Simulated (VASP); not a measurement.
# TiN (Fm-3m) in VASP: single point with PBEsol

Aim: the single point of TiN with PBEsol.

Everything below comes from runs of VASP 6.6.1. Logs are shortened: lines on timing, memory, paths and dates and some standing lists are left out, and cuts for length are marked.

## (1) The cell of the first run

The structure is cubic, space group Fm-3m (No. 225). Conventional cell: a = 4.204 Å, b = 4.204 Å, c = 4.204 Å, α = 90.00°, β = 90.00°, γ = 90.00°. Within 2.8 Å of Ti (site symmetry m-3m) lie 6 N at 2.10 Å. N (site symmetry m-3m) has 6 Ti at 2.10 Å within 2.8 Å.

## (2) Single point, PBEsol

Contents of INCAR:

```
PREC = Accurate ; ENCUT = 600
EDIFF = 1E-6 ; ISMEAR = 0
SIGMA = 0.1 ; LREAL = False
LASPH = True ; NELM = 120
ALGO = Normal ; ISIF = 2
LWAVE = False ; LCHARG = False
GGA = PS ; NBANDS = 16
GGA_COMPAT = False
```

Contents of KPOINTS:

```
regular mesh
0
Gamma
  18 18 18
```

Contents of POSCAR:

```
TiN
1.0
    0.0000000000      2.1019444281      2.1019444281
    2.1019444281      0.0000000000      2.1019444281
    2.1019444281      2.1019444281      0.0000000000
Ti N
1 1
Direct
    0.0000000000      0.0000000000      0.0000000000
    0.5000000000      0.5000000000      0.5000000000
```

Potentials or basis: VASP PAW PBE potentials, release 64 (Ti_sv, N).

Command:

```console
cat potpaw_PBE.64/Ti_sv/POTCAR potpaw_PBE.64/N/POTCAR > POTCAR
mpirun -np 1 vasp_std > vasp.out
```

OUTCAR:

```text
PREC = Accurate
   ENCUT = 600
   EDIFF = 1E-6
   ISMEAR = 0
   LREAL = False
   LASPH = True
   NELM = 120
   ISIF = 2
   GGA = PS

 ion  position               nearest neighbor table
   1  0.000  0.000  0.000-   2 2.10   2 2.10   2 2.10   2 2.10   2 2.10   2 2.10
   2  0.500  0.500  0.500-   1 2.10   1 2.10   1 2.10   1 2.10   1 2.10   1 2.10

  LATTYP: Found a face centered cubic cell.
 ALAT       =     4.2038888562

  Lattice vectors:

 A1 = (   0.0000000000,   2.1019444281,   2.1019444281)
 A2 = (   2.1019444281,   0.0000000000,   2.1019444281)
 A3 = (   2.1019444281,   2.1019444281,   0.0000000000)

Analysis of symmetry for initial positions (statically):
=====================================================================
 Subroutine PRICEL returns:
 Original cell was already a primitive cell.

 Routine SETGRP: Setting up the symmetry group for a
 face centered cubic supercell.

 Subroutine GETGRP returns: Found 48 space group operations
 (whereof 48 operations were pure point group operations)
 out of a pool of 48 trial point group operations.

The static configuration has the point symmetry O_h .

Analysis of symmetry for dynamics (positions and initial velocities):
=====================================================================
 Subroutine PRICEL returns:
 Original cell was already a primitive cell.

 Routine SETGRP: Setting up the symmetry group for a
 face centered cubic supercell.

 Subroutine GETGRP returns: Found 48 space group operations
 (whereof 48 operations were pure point group operations)
 out of a pool of 48 trial point group operations.

The dynamic configuration has the point symmetry O_h .

 Subroutine INISYM returns: Found 48 space group operations
 (whereof 48 operations are pure point group operations),
 and found     1 'primitive' translations

----------------------------------------------------------------------------------------

                                     Primitive cell

  volume of cell :      18.5735

  direct lattice vectors                    reciprocal lattice vectors
     0.000000000  2.101944428  2.101944428    -0.237874985  0.237874985  0.237874985
     2.101944428  0.000000000  2.101944428     0.237874985 -0.237874985  0.237874985
     2.101944428  2.101944428  0.000000000     0.237874985  0.237874985 -0.237874985

  length of vectors
     2.972598318  2.972598318  2.972598318     0.412011560  0.412011560  0.412011560

  position of ions in fractional coordinates (direct lattice)
     0.000000000  0.000000000  0.000000000
     0.500000000  0.500000000  0.500000000
[... 78 lines left out ...]
   LREAL  =      F    real-space projection
   EDIFFG = 0.1E-04   stopping-criterion for IOM
   NSW    =      0    number of steps for IOM
   IBRION =     -1    ionic relax: 0-MD 1-quasi-New 2-CG
   NFREE  =      0    steps in history (QN), initial steepest desc. (CG)
   ISIF   =      2    stress and relaxation
   ISYM   =      2    0-nonsym 1-usesym 2-fastsym
   POTIM  = 0.5000    time-step for ionic-motion
   TEBEG  =    0.0;   TEEND  =   0.0 temperature during run
   PSTRESS=    0.0 pullay stress
   NELECT =      17.0000    total number of electrons
   NUPDOWN=      -1.0000    fix difference up-down
   EMIN   =  10.00;   EMAX   =-10.00  energy-range for DOS
   EFERMI =   0.00;   METHOD = LEGACY
   ISMEAR =     0;   SIGMA  =   0.10  broadening in eV -4-tet -1-fermi 0-gaus
   EFERMI_NEDOS =   21; number of points for ismear=-14 and -15
   IALGO  =     38    algorithm
   IMIX   =      4    mixing-type and parameters
     AMIX     =   0.40;   BMIX     =  1.00
     AMIX_MAG =   1.60;   BMIX_MAG =  1.00
  volume/ion in A,a.u.               =       9.29        62.67
  Fermi-wavevector in a.u.,A,eV,Ry     =   1.589498  3.003715 34.375160  2.526503
  Thomas-Fermi vector in A             =   2.688338
   LORBIT       =      0    0 simple, 1 ext, 2 COOP (PROOUT), +10 PAW based schemes
   GGA     = PS    functional components
   LHFCALC =     F    Hartree Fock is set to
   AEXX    =    0.0000 exact exchange contribution
   IVDW    =     0    specifies the selected vdW correction
   LEPSILON=     F    determine dielectric tensor
   LRPA    =     F    only Hartree local field effects (RPA)
 non-spin polarized calculation
 Gauss-broadening in eV      SIGMA  =   0.10
  energy-cutoff  :      600.00
  volume of cell :       18.57
 maximum number of plane-waves:       636
   NGX = 11   NGY = 11   NGZ = 11

 number of electron      16.9999998 magnetization

 Free energy of the ion-electron system (eV)
  ---------------------------------------------------
  ext. energy  EPLUGINS =         0.00000000
  ---------------------------------------------------
  free energy    TOTEN  =       -20.78363771 eV

  energy without entropy =      -20.77962220  energy(sigma->0) =      -20.78162996

 E-fermi :  11.6750     XC(G=0): -13.3718

 val. band max:       11.6388566989   @ k =  -0.1667   0.1111   0.0000
 cond. band min:      11.6835441189   @ k =   0.4444   0.2222   0.1111
 fundamental gap:      0.0446874200
 Fermi energy:        11.6749762452

 k-point     1 :       0.0000    0.0000    0.0000
  band No.  band energies     occupation
      1     -45.8910      2.00000
      2     -21.9505      2.00000
      3     -21.9505      2.00000
      4     -21.9505      2.00000
      5      -5.5283      2.00000
      6       9.6241      2.00000
[... 433 lines left out ...]
      3     -22.0042      2.00000
      4     -21.9705      2.00000
      5      -4.4262      2.00000
      6       6.0949      2.00000
[... 8 lines left out ...]
     15      24.7869      0.00000
     16      28.9885      0.00000

 [... further k-points ...]

------------------------ aborting loop because EDIFF is reached ----------------------------------------

  FORCE on cell =-STRESS in cart. coord.  units (eV):
  Direction    XX          YY          ZZ          XY          YZ          ZX
  --------------------------------------------------------------------------------------
  -------------------------------------------------------------------------------------
  Total        0.0401163      0.0401163      0.0401163      0.0000000      0.0000000     -0.0000000
  in kB        3.4604893      3.4604893      3.4604893      0.0000000      0.0000000     -0.0000000
  external PRESSURE =       3.4604893 kB  Pullay stress =       0.0000000 kB

 VOLUME and BASIS-vectors are now :
 -----------------------------------------------------------------------------
  energy-cutoff  :      600.00
  volume of cell :       18.57
      direct lattice vectors                 reciprocal lattice vectors
     0.000000000  2.101944428  2.101944428    -0.237874985  0.237874985  0.237874985
     2.101944428  0.000000000  2.101944428     0.237874985 -0.237874985  0.237874985
     2.101944428  2.101944428  0.000000000     0.237874985  0.237874985 -0.237874985

 POSITION                                       TOTAL-FORCE (eV/Angst)
 -----------------------------------------------------------------------------------
      0.00000      0.00000      0.00000        -0.000000      0.000000     -0.000000
      2.10194      2.10194      2.10194         0.000000     -0.000000      0.000000
 -----------------------------------------------------------------------------------
    total drift:                                0.000000     -0.000000     -0.000000

  FREE ENERGIE OF THE ION-ELECTRON SYSTEM (eV)
  ---------------------------------------------------
  free  energy   TOTEN  =       -20.7836377136 eV

  energy  without entropy=      -20.7796222042  energy(sigma->0) =      -20.78162996
```

OSZICAR:

```text
N       E                     dE             d eps       ncg     rms          rms(c)
DAV:   1     0.140779160976E+03    0.14078E+03   -0.90920E+03  6264   0.141E+03
DAV:   2    -0.169417852660E+02   -0.15772E+03   -0.14804E+03  6744   0.372E+02
DAV:   3    -0.255122400075E+02   -0.85705E+01   -0.84688E+01  8104   0.888E+01
DAV:   4    -0.257225294261E+02   -0.21029E+00   -0.21000E+00  7592   0.128E+01
DAV:   5    -0.257270960953E+02   -0.45667E-02   -0.45666E-02  7392   0.167E+00    0.190E+01
DAV:   6    -0.211329180423E+02    0.45942E+01   -0.12119E+01  8280   0.542E+01    0.685E+00
DAV:   7    -0.208253916713E+02    0.30753E+00   -0.14557E+00  7320   0.152E+01    0.524E+00
DAV:   8    -0.210176436228E+02   -0.19225E+00   -0.10322E+00  8576   0.149E+01    0.644E+00
DAV:   9    -0.207931345714E+02    0.22451E+00   -0.31179E-01  7248   0.882E+00    0.154E+00
DAV:  10    -0.207866974671E+02    0.64371E-02   -0.38912E-02  7616   0.227E+00    0.387E-01
DAV:  11    -0.207836924333E+02    0.30050E-02   -0.53158E-03  8232   0.750E-01    0.164E-01
DAV:  12    -0.207836962794E+02   -0.38461E-05   -0.47436E-04  6800   0.221E-01    0.950E-02
DAV:  13    -0.207836504294E+02    0.45850E-04   -0.24691E-04  7264   0.251E-01    0.240E-02
DAV:  14    -0.207836381995E+02    0.12230E-04   -0.18747E-05  8328   0.583E-02    0.844E-03
DAV:  15    -0.207836377136E+02    0.48594E-06   -0.29055E-06  7808   0.186E-02
   1 F= -.20783638E+02 E0= -.20781630E+02  d E =-.401551E-02
```

stdout:

```text
POSCAR found type information on POSCAR TiN
 POSCAR found :  2 types and       2 ions
 scaLAPACK will be used
 -----------------------------------------------------------------------------
|                                                                             |
|                                                                             |
|     You enforced a specific xc type in the INCAR file but a different       |
|     I HOPE YOU KNOW WHAT YOU ARE DOING!                                     |
|                                                                             |
 -----------------------------------------------------------------------------

 LDA part: xc-table for (Slater+PW92), standard interpolation
 POSCAR, INCAR and KPOINTS ok, starting setup
 FFT: planning ... GRIDC
 FFT: planning ... GRID_SOFT
 FFT: planning ... GRID
 WAVECAR not read
 entering main loop
```

Run time: 1.9 min. Hardware: 1 thread of Intel Xeon (Emerald Rapids), shared host; peak memory 0.2 GiB.

What came out:

| Item | Value |
| --- | --- |
| Free energy | -20.7836 eV |
| Pressure | 0.3 GPa |
| Band gap on the k mesh | zero (an odd number of electrons rules out a gap without spin polarisation) |

Caveat: the PAW data sets were made with another functional, which shifts forces and pressure a little; an odd number of electrons without spin polarisation forces a metal; a magnetic or distorted state may lie lower.

The gap in the log of VASP goes by the Fermi energy; the results here count the filled bands.